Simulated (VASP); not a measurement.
Set up this calculation in VASP 6.6.1, as the native input.

| Quantity | Value |
| --- | --- |
| Task | relaxation of cell and atoms |
| Functional | PBEsol |
| Potentials or basis | VASP PAW PBE potentials, release 64 (Na_pv) |
| Cutoff | 600 eV |
| k mesh | 8 × 8 × 5 |
| Occupations | fermi-dirac, width 0.1 eV |
| Spin | no spin polarisation |
| Target pressure | 0.29 GPa |
| Dipole correction | no |
| Further INCAR settings | ALGO = Normal; EDIFF = 1e-06; IBRION = 2; EDIFFG = -0.005; NSW = 60; ISIF = 3 |

The structure of Na lies in POSCAR:

```
Na
1.0
    4.8555241265      0.0000000000      0.0000000000
   -2.4277620633      4.2050072423      0.0000000000
    0.0000000000      0.0000000000      6.8948442597
Na
4
Direct
    0.0000000000      0.0000000000      0.0000000000
    0.0000000000      0.0000000000      0.5000000000
    0.3333333333      0.6666666667      0.2500000000
    0.6666666667      0.3333333333      0.7500000000
```

This isn't the form of Na at room conditions, which is bcc.

The input as run:

INCAR

```
ALGO = Normal ; EDIFF = 1E-6
EDIFFG = -0.005 ; ENCUT = 600
GGA = PS ; IBRION = 2
ISIF = 3 ; ISMEAR = -1
LASPH = T ; LCHARG = F
LREAL = F ; LWAVE = F
NELM = 60 ; NSW = 60
PREC = Accurate ; PSTRESS = 2.9
SIGMA = 0.1
```

KPOINTS

```
k-points
0
Gamma
  8 8 5
```

Potentials or basis: VASP PAW PBE potentials, release 64 (Na_pv).

Launch:

```console
$ cat potpaw_PBE.64/Na_pv/POTCAR > POTCAR
$ mpirun -np 1 vasp_std > vasp.out
```

It gave:

The relaxed volume is 33.93 Å³/atom and the relaxed cell is a = 3.745 Å, b = 3.745 Å, c = 11.178 Å, α = 90.00°, β = 90.00°, γ = 120.00°. The space group after relaxing (to 0.1 Å) is P6_3/mmc (No. 194) and the energy change on relaxing (the run minimises the enthalpy) is -135.9 meV/atom. The ionic steps are 21, the pressure after relaxing is 0.3 GPa and the band gap on the k mesh is zero (bands 14 and 15 overlap by 3.16 eV).

Caveat: the cell is relaxed towards a set pressure, so the run minimises the enthalpy, not the energy; a cell axis changed by over 15 % at a fixed basis, so the end point is rough; the PAW data sets were made with another functional, which shifts forces and pressure a little.

Run time: 13 min on 1 thread of Intel(R) Xeon(R) Processor (Emerald Rapids) (shared host), peak memory 0.32 GiB.
